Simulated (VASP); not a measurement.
# Be2BiSb2 (Immm) in VASP: single point with PBEsol

Aim: the single point of Be2BiSb2 with PBEsol.

All numbers are computed with VASP 6.6.1; they aren't measurements. Logs are shortened: lines on timing, memory, paths and dates and some standing lists are left out, and cuts for length are marked.

## (1) The cell of the first run

It takes space group Immm (No. 71, orthorhombic). Conventional cell: a = 3.568 Å, b = 6.400 Å, c = 9.222 Å, α = 90.00°, β = 90.00°, γ = 90.00°. Be (site symmetry m2m) has 1 Be at 2.14 Å and 4 Sb at 2.62 Å and 2 Bi at 2.78 Å within 2.8 Å. Sb (site symmetry mm2) has 6 Be at 2.62 to 3.70 Å and 3 Sb at 3.18 to 3.57 Å and 4 Bi at 3.51 to 3.57 Å within 3.7 Å. Within 3.7 Å of Bi (site symmetry mmm) lie 4 Be at 2.78 Å and 8 Sb at 3.51 to 3.57 Å and 2 Bi at 3.57 Å.

## (2) Single point, PBEsol

Input file INCAR:

```
SYSTEM = Be2BiSb2
PREC = Accurate ; ENCUT = 520
EDIFF = 1E-6 ; ISMEAR = 0
SIGMA = 0.1 ; LREAL = .False.
LASPH = .True. ; NELM = 100
ALGO = Fast ; ISIF = 2
LWAVE = .False. ; LCHARG = .False.
GGA = PS ; NBANDS = 22
```

Input file KPOINTS:

```
regular mesh
0
Gamma
  12 12 12
  0 0 0
```

Input file POSCAR:

```
Be2BiSb2
1.0
   -1.7841002307      4.6111814995      3.2001453141
    1.7841002307     -4.6111814995      3.2001453141
    1.7841002307      4.6111814995     -3.2001453141
Be Sb Bi
2 2 1
Direct
    0.6669173061      0.1669173061      0.5000000000
    0.3330826939      0.8330826939      0.5000000000
    0.6722879021      0.5000000000      0.1722879021
    0.3277120979      0.5000000000      0.8277120979
    0.0000000000      0.0000000000      0.0000000000
```

Potentials or basis: VASP PAW PBE potentials, release 64 (Be, Sb, Bi_d).

Command:

```bash
$ cat potpaw_PBE.64/Be/POTCAR potpaw_PBE.64/Sb/POTCAR potpaw_PBE.64/Bi_d/POTCAR > POTCAR
$ mpirun -np 1 vasp_std > vasp.out
```

OUTCAR:

```text
SYSTEM = Be2BiSb2
   PREC = Accurate
   ENCUT = 520
   EDIFF = 1E-6
   ISMEAR = 0
   LREAL = .False.
   LASPH = .True.
   NELM = 100
   ISIF = 2
   GGA = PS

 ion  position               nearest neighbor table
   1  0.667  0.167  0.500-   2 2.14   3 2.62   4 2.62   3 2.62   4 2.62   5 2.78   5 2.78
   2  0.333  0.833  0.500-   1 2.14   4 2.62   3 2.62   3 2.62   4 2.62   5 2.78   5 2.78
   3  0.672  0.500  0.172-   1 2.62   2 2.62   1 2.62   2 2.62   4 3.18   5 3.51   5 3.51   5 3.57
                             5 3.57
   4  0.328  0.500  0.828-   1 2.62   2 2.62   1 2.62   2 2.62   3 3.18   5 3.51   5 3.51   5 3.57
                             5 3.57
   5  0.000  0.000  0.000-   2 2.78   1 2.78   2 2.78   1 2.78   4 3.51   4 3.51   3 3.51   3 3.51
                             4 3.57   3 3.57   3 3.57   4 3.57

  LATTYP: Found a body centered orthorhombic cell.
 ALAT       =     3.5682004614
 B/A-ratio  =     1.7937026514
 C/A-ratio  =     2.5845977822

  Lattice vectors:

 A1 = (   1.7841002307,  -4.6111814995,  -3.2001453141)
 A2 = (  -1.7841002307,  -4.6111814995,   3.2001453141)
 A3 = (  -1.7841002307,   4.6111814995,  -3.2001453141)

Analysis of symmetry for initial positions (statically):
=====================================================================
 Subroutine PRICEL returns:
 Original cell was already a primitive cell.

 Routine SETGRP: Setting up the symmetry group for a
 body centered orthorhombic supercell.

 Subroutine GETGRP returns: Found  8 space group operations
 (whereof  8 operations were pure point group operations)
 out of a pool of  8 trial point group operations.

The static configuration has the point symmetry D_2h.

Analysis of symmetry for dynamics (positions and initial velocities):
=====================================================================
 Subroutine PRICEL returns:
 Original cell was already a primitive cell.

 Routine SETGRP: Setting up the symmetry group for a
 body centered orthorhombic supercell.

 Subroutine GETGRP returns: Found  8 space group operations
 (whereof  8 operations were pure point group operations)
 out of a pool of  8 trial point group operations.

The dynamic configuration has the point symmetry D_2h.

 Subroutine INISYM returns: Found  8 space group operations
 (whereof  8 operations are pure point group operations),
 and found     1 'primitive' translations

----------------------------------------------------------------------------------------

                                     Primitive cell

  volume of cell :     105.3079

  direct lattice vectors                    reciprocal lattice vectors
    -1.784100231  4.611181499  3.200145314     0.000000000  0.108432080  0.156242905
     1.784100231 -4.611181499  3.200145314     0.280253313  0.000000000  0.156242905
     1.784100231  4.611181499 -3.200145314     0.280253313  0.108432080  0.000000000

  length of vectors
     5.889561825  5.889561825  5.889561825     0.190182442  0.320864091  0.300498644

  position of ions in fractional coordinates (direct lattice)
     0.666917306  0.166917306  0.500000000
     0.333082694  0.833082694  0.500000000
     0.672287902  0.500000000  0.172287902
     0.327712098  0.500000000  0.827712098
     0.000000000  0.000000000  0.000000000

  ion indices of the primitive-cell ions
   primitive index   ion index
                 1           1
                 2           2
                 3           3
                 4           4
                 5           5

----------------------------------------------------------------------------------------

 KPOINTS: regular mesh

Automatic generation of k-mesh.
 Grid dimensions read from file:
 generate k-points for:   12   12   12

 Generating k-lattice:

  Cartesian coordinates                     Fractional coordinates (reciprocal lattice)
     0.000000000  0.009036007  0.013020242     0.083333333  0.000000000  0.000000000
     0.023354443  0.000000000  0.013020242     0.000000000  0.083333333  0.000000000
     0.023354443  0.009036007  0.000000000     0.000000000  0.000000000  0.083333333

  Length of vectors
     0.015848537  0.026738674  0.025041554

  Shift w.r.t. Gamma in fractional coordinates (k-lattice)
     0.000000000  0.000000000  0.000000000

 Subroutine IBZKPT returns following result:
 ===========================================

 Found    280 irreducible k-points:

 Following reciprocal coordinates:
            Coordinates               Weight
  0.000000  0.000000  0.000000      1.000000
  0.083333  0.000000  0.000000      4.000000
  0.166667  0.000000 -0.000000      4.000000
  0.250000  0.000000  0.000000      4.000000
  0.333333  0.000000  0.000000      4.000000
  0.416667 -0.000000  0.000000      4.000000
[... 16 lines left out ...]
  0.250000  0.166667  0.000000      8.000000
  0.333333  0.166667  0.000000      8.000000
 [... further k-points ...]
   k-points           NKPTS =    280   k-points in BZ     NKDIM =    280   number of bands    NBANDS=     22
   number of dos      NEDOS =    301   number of ions     NIONS =      5
   total plane-waves  NPLWV = 110592
   dimension x,y,z NGX =    48 NGY =   48 NGZ =   48
   dimension x,y,z NGXF=    96 NGYF=   96 NGZF=   96
   ions per type =               2   2   1
   NGX,Y,Z   is equivalent  to a cutoff of  13.55, 13.55, 13.55 a.u.
   NGXF,Y,Z  is equivalent  to a cutoff of  27.10, 27.10, 27.10 a.u.
 SYSTEM =  Be2BiSb2
   PREC   = accura    normal or accurate (medium, high low for compatibility)
   ISTART =      0    job   : 0-new  1-cont  2-samecut
   ICHARG =      2    charge: 1-file 2-atom 10-const
   ISPIN  =      1    spin polarized calculation?
   LNONCOLLINEAR =      F non collinear calculations
   LSORBIT =      F    spin-orbit coupling
   LASPH  =      T    aspherical Exc in radial PAW
   ENCUT  =  520.0 eV  38.22 Ry    6.18 a.u.  10.95 10.95 10.95*2*pi/ulx,y,z
   NELM   =    100;   NELMIN=  2; NELMDL= -5     # of ELM steps
   EDIFF  = 0.1E-05   stopping-criterion for ELM
   LREAL  =      F    real-space projection
   EDIFFG = 0.1E-04   stopping-criterion for IOM
   NSW    =      0    number of steps for IOM
   IBRION =     -1    ionic relax: 0-MD 1-quasi-New 2-CG
   NFREE  =      0    steps in history (QN), initial steepest desc. (CG)
   ISIF   =      2    stress and relaxation
   ISYM   =      2    0-nonsym 1-usesym 2-fastsym
   POTIM  = 0.5000    time-step for ionic-motion
   TEBEG  =    0.0;   TEEND  =   0.0 temperature during run
   PSTRESS=    0.0 pullay stress
   NELECT =      29.0000    total number of electrons
   NUPDOWN=      -1.0000    fix difference up-down
   EMIN   =  10.00;   EMAX   =-10.00  energy-range for DOS
   EFERMI =   0.00;   METHOD = LEGACY
   ISMEAR =     0;   SIGMA  =   0.10  broadening in eV -4-tet -1-fermi 0-gaus
   EFERMI_NEDOS =   21; number of points for ismear=-14 and -15
   IALGO  =     68    algorithm
   IMIX   =      4    mixing-type and parameters
     AMIX     =   0.40;   BMIX     =  1.00
     AMIX_MAG =   1.60;   BMIX_MAG =  1.00
  volume/ion in A,a.u.               =      21.06       142.13
  Fermi-wavevector in a.u.,A,eV,Ry     =   1.065092  2.012732 15.434733  1.134421
  Thomas-Fermi vector in A             =   2.200632
   LORBIT       =      0    0 simple, 1 ext, 2 COOP (PROOUT), +10 PAW based schemes
   GGA     = PS    functional components
   LHFCALC =     F    Hartree Fock is set to
   AEXX    =    0.0000 exact exchange contribution
   IVDW    =     0    specifies the selected vdW correction
   LEPSILON=     F    determine dielectric tensor
   LRPA    =     F    only Hartree local field effects (RPA)
 non-spin polarized calculation
 RMM-DIIS sequential band-by-band and
 Gauss-broadening in eV      SIGMA  =   0.10
  energy-cutoff  :      520.00
  volume of cell :      105.31
 maximum number of plane-waves:      2863
 NGX is ok and might be reduce to    48

 number of electron      28.9999998 magnetization

 Free energy of the ion-electron system (eV)
  ---------------------------------------------------
  ext. energy  EPLUGINS =         0.00000000
  ---------------------------------------------------
  free energy    TOTEN  =       -19.40669313 eV

  energy without entropy =      -19.39705404  energy(sigma->0) =      -19.40187358

 E-fermi :   7.4765     XC(G=0): -10.2018

 val. band max:        7.4734629077   @ k =   0.2500  -0.2500   0.0833
 cond. band min:       7.4771005803   @ k =  -0.4167   0.5000   0.2500
 fundamental gap:      0.0036376726
 Fermi energy:         7.4764753608

 k-point     1 :       0.0000    0.0000    0.0000
  band No.  band energies     occupation
      1     -15.3818      2.00000
      2     -15.3408      2.00000
      3     -15.3240      2.00000
      4     -15.3092      2.00000
      5     -15.3057      2.00000
      6      -5.4815      2.00000
[... 14 lines left out ...]
     21      13.4259      0.00000
     22      13.8802      0.00000

 k-point     2 :       0.0833    0.0000    0.0000
  band No.  band energies     occupation
      1     -15.3818      2.00000
      2     -15.3408      2.00000
      3     -15.3240      2.00000
      4     -15.3092      2.00000
      5     -15.3057      2.00000
      6      -5.4496      2.00000
[... 14 lines left out ...]
     21      13.4418      0.00000
     22      13.6543      0.00000

 k-point     3 :       0.1667    0.0000   -0.0000
  band No.  band energies     occupation
      1     -15.3817      2.00000
      2     -15.3408      2.00000
      3     -15.3239      2.00000
      4     -15.3092      2.00000
      5     -15.3057      2.00000
      6      -5.3548      2.00000
[... 14 lines left out ...]
     21      13.0926      0.00000
     22      13.6782      0.00000

 k-point     4 :       0.2500    0.0000    0.0000
  band No.  band energies     occupation
      1     -15.3817      2.00000
      2     -15.3408      2.00000
      3     -15.3238      2.00000
      4     -15.3092      2.00000
      5     -15.3056      2.00000
      6      -5.1993      2.00000
[... 14 lines left out ...]
     21      12.6939      0.00000
     22      13.9560      0.00000

 k-point     5 :       0.3333    0.0000    0.0000
  band No.  band energies     occupation
      1     -15.3816      2.00000
      2     -15.3408      2.00000
      3     -15.3237      2.00000
      4     -15.3092      2.00000
      5     -15.3056      2.00000
      6      -4.9891      2.00000
[... 14 lines left out ...]
     21      13.0806      0.00000
     22      13.3222      0.00000

 k-point     6 :       0.4167   -0.0000    0.0000
  band No.  band energies     occupation
      1     -15.3816      2.00000
      2     -15.3408      2.00000
      3     -15.3236      2.00000
      4     -15.3092      2.00000
      5     -15.3056      2.00000
      6      -4.7420      2.00000
[... 14 lines left out ...]
     21      13.1171      0.00000
     22      13.4587      0.00000

 k-point     7 :       0.5000    0.0000    0.0000
  band No.  band energies     occupation
      1     -15.3815      2.00000
      2     -15.3408      2.00000
      3     -15.3236      2.00000
      4     -15.3092      2.00000
      5     -15.3056      2.00000
      6      -4.5721      2.00000
[... 324 lines left out ...]
      6      -5.1184      2.00000
[... 14 lines left out ...]
     21      13.5956      0.00000
     22      13.8754      0.00000

 k-point    21 :       0.0833    0.1667    0.0000
  band No.  band energies     occupation
      1     -15.3561      2.00000
      2     -15.3337      2.00000
      3     -15.3228      2.00000
      4     -15.3208      2.00000
      5     -15.3157      2.00000
      6      -5.0022      2.00000
[... 14 lines left out ...]
     21      13.1768      0.00000
     22      13.6938      0.00000

 k-point    22 :       0.1667    0.1667    0.0000
  band No.  band energies     occupation
      1     -15.3561      2.00000
      2     -15.3336      2.00000
      3     -15.3227      2.00000
      4     -15.3208      2.00000
      5     -15.3157      2.00000
      6      -4.8279      2.00000
[... 14 lines left out ...]
     21      12.9359      0.00000
     22      13.8409      0.00000

 k-point    23 :       0.2500    0.1667    0.0000
  band No.  band energies     occupation
      1     -15.3561      2.00000
      2     -15.3336      2.00000
      3     -15.3226      2.00000
      4     -15.3208      2.00000
      5     -15.3157      2.00000
      6      -4.6042      2.00000
[... 14 lines left out ...]
     21      12.6302      0.00000
     22      13.5966      0.00000

 k-point    24 :       0.3333    0.1667    0.0000
  band No.  band energies     occupation
      1     -15.3561      2.00000
      2     -15.3336      2.00000
      3     -15.3225      2.00000
      4     -15.3208      2.00000
      5     -15.3157      2.00000
      6      -4.3645      2.00000
[... 14 lines left out ...]
     21      12.6588      0.00000
     22      12.9742      0.00000

 [... further k-points ...]

------------------------ aborting loop because EDIFF is reached ----------------------------------------

  FORCE on cell =-STRESS in cart. coord.  units (eV):
  Direction    XX          YY          ZZ          XY          YZ          ZX
  --------------------------------------------------------------------------------------
  -------------------------------------------------------------------------------------
  Total        0.1394092      0.1610219      0.0147860      0.0000000      0.0000000     -0.0000000
  in kB        2.1210009      2.4498214      0.2249567      0.0000000      0.0000000     -0.0000000
  external PRESSURE =       1.5985930 kB  Pullay stress =       0.0000000 kB

 VOLUME and BASIS-vectors are now :
 -----------------------------------------------------------------------------
  energy-cutoff  :      520.00
  volume of cell :      105.31
      direct lattice vectors                 reciprocal lattice vectors
    -1.784100231  4.611181499  3.200145314     0.000000000  0.108432080  0.156242905
     1.784100231 -4.611181499  3.200145314     0.280253313  0.000000000  0.156242905
     1.784100231  4.611181499 -3.200145314     0.280253313  0.108432080  0.000000000

 POSITION                                       TOTAL-FORCE (eV/Angst)
 -----------------------------------------------------------------------------------
      0.00000      4.61118      1.06832        -0.000000     -0.000000      0.035422
      1.78410     -0.00000      2.13183         0.000000      0.000000     -0.035422
     -0.00000      1.58890      3.20015         0.000000      0.056306     -0.000000
      1.78410      3.02228      0.00000         0.000000     -0.056306     -0.000000
      0.00000      0.00000      0.00000         0.000000      0.000000     -0.000000
 -----------------------------------------------------------------------------------
    total drift:                               -0.000000     -0.000000      0.000000

  FREE ENERGIE OF THE ION-ELECTRON SYSTEM (eV)
  ---------------------------------------------------
  free  energy   TOTEN  =       -19.4066931287 eV

  energy  without entropy=      -19.3970540358  energy(sigma->0) =      -19.40187358
```

It took 17 min on 1 thread of Intel Xeon 8481C, shared host; peak memory 0.83 GiB.

Results:

```yaml
Free_energy: -19.4067 eV
Pressure: 0.2 GPa
Largest_force: 0.056 eV/Å
Band_gap_on_the_k_mesh: zero (an odd number of electrons rules out a gap without spin polarisation)
```

Forces in eV/Å, atoms in the order of the input:
```
Be   0.000  0.000  0.035
Be   0.000  0.000 -0.035
Sb   0.000  0.056  0.000
Sb   0.000 -0.056  0.000
Bi   0.000  0.000  0.000
```

Caveat: the PAW data sets were made with another functional, which shifts forces and pressure a little; spin-orbit coupling is left out, which moves the levels of the heavy elements.
